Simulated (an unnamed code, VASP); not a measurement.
**CdTeH2: VASP beside the unnamed code**

INCAR

```
SYSTEM = CdTeH2
PREC = Accurate
ENCUT = 400
EDIFF = 1E-6
ISMEAR = 0
SIGMA = 0.05
LREAL = .False.
LASPH = .True.
NELM = 120
ALGO = Normal
ISIF = 2
LWAVE = .False.
LCHARG = .False.
LDIPOL = .True.
IDIPOL = 3
DIPOL = 0.5 0.5 0.334
GGA = PE
IVDW = 12
NBANDS = 18
GGA_COMPAT = .False.
NELMDL = -8
```

Contents of KPOINTS:

```
regular mesh
0
Gamma
  6 6 1
  0 0 0
```

File POSCAR:

```
CdTeH2
1.0
    4.6795477151      0.0000000000      0.0000000000
   -2.3397738575      4.0526071995      0.0000000000
    0.0000000000      0.0000000000     18.5299487853
Cd Te H
1 1 2
Direct
    0.3333333333      0.6666666667      0.2444663414
    0.6666666667      0.3333333333      0.2158667596
   -0.0400976438      0.0400976438      0.4387464250
    0.0400976438     -0.0400976438      0.4387464250
```

Input for the unnamed code:

```yaml
crystal:
  lattice:
    - [4.6795477151, 0.0, 0.0]
    - [-2.3397738575, 4.0526071995, 0.0]
    - [0.0, 0.0, 18.5299487853]
  atoms:
    - { symbol: Cd, position: [0.3333333333, 0.6666666667, 0.2444663414] }
    - { symbol: Te, position: [0.6666666667, 0.3333333333, 0.2158667596] }
    - { symbol: H, position: [-0.0400976438, 0.0400976438, 0.438746425] }
    - { symbol: H, position: [0.0400976438, -0.0400976438, 0.438746425] }
basis:
  ecutwfc: 420
kpoints:
  mp_grid: { grid: [6, 6, 1] }
hamiltonian:
  xc: pbe
  pseudopotentials: { kind: paw, paw: { folder: soft_1 } }
  dispersion: d3bj
scf:
  occupations: { method: gaussian, width: 0.05 }
output:
  forces: true
  eigenvalues: true
efield:
  axis: 3
  dipole_correction: true
  ramp_width: 0.04
```

Alike in both runs: task single point; functional PBE; dispersion D3(BJ); k mesh 6 × 6 × 1; occupations gaussian, width 0.05 eV; no spin polarisation.

|  | VASP | unnamed code |
| --- | --- | --- |
| version | VASP 6.6.1 | unnamed code |
| potentials or method | VASP PAW PBE potentials, release 64 (Cd, Te, H), cutoff 400 eV | scalar-relativistic, plane waves, PAW |
| valence electrons in the cell | 20 | 38 |

|  | VASP | unnamed code | unnamed code less VASP |
| --- | --- | --- | --- |
| gap on the k mesh at the Fermi level (eV) | 1.28 | 1.29 | +0.009 |
| least direct gap on the mesh (eV) | 1.28 | 1.29 | +0.009 |
| rms of the force components (eV/Å) | 1.992 | 1.982 | -0.0097 |

Atom by atom the forces differ by 0.010 eV/Å (rms over components). VASP's potentials hold 20 valence electrons a cell and the unnamed code's 38, so a difference there can come from the potentials and not from the codes.

Spin-orbit coupling is off throughout.

Run times:

|  | VASP | unnamed code |
| --- | --- | --- |
| wall time | not given | 12 s |
| run on | 1 core | 1 thread |
| processor | AMD EPYC 9R45 (Zen 5) | Intel Xeon Platinum 8259CL (Skylake/Cascade Lake) |
| launch command | `mpirun -np 1 vasp_std > vasp.out` | `dft run input.yaml --threads 1 --pin off --max-ram 3072MiB --backend cpu --events-out ev --progress --plain --runs-dir out` |

Each run was timed once on a shared host, so it is rough. A time includes anything else that the run computed. The unnamed code was a development build.
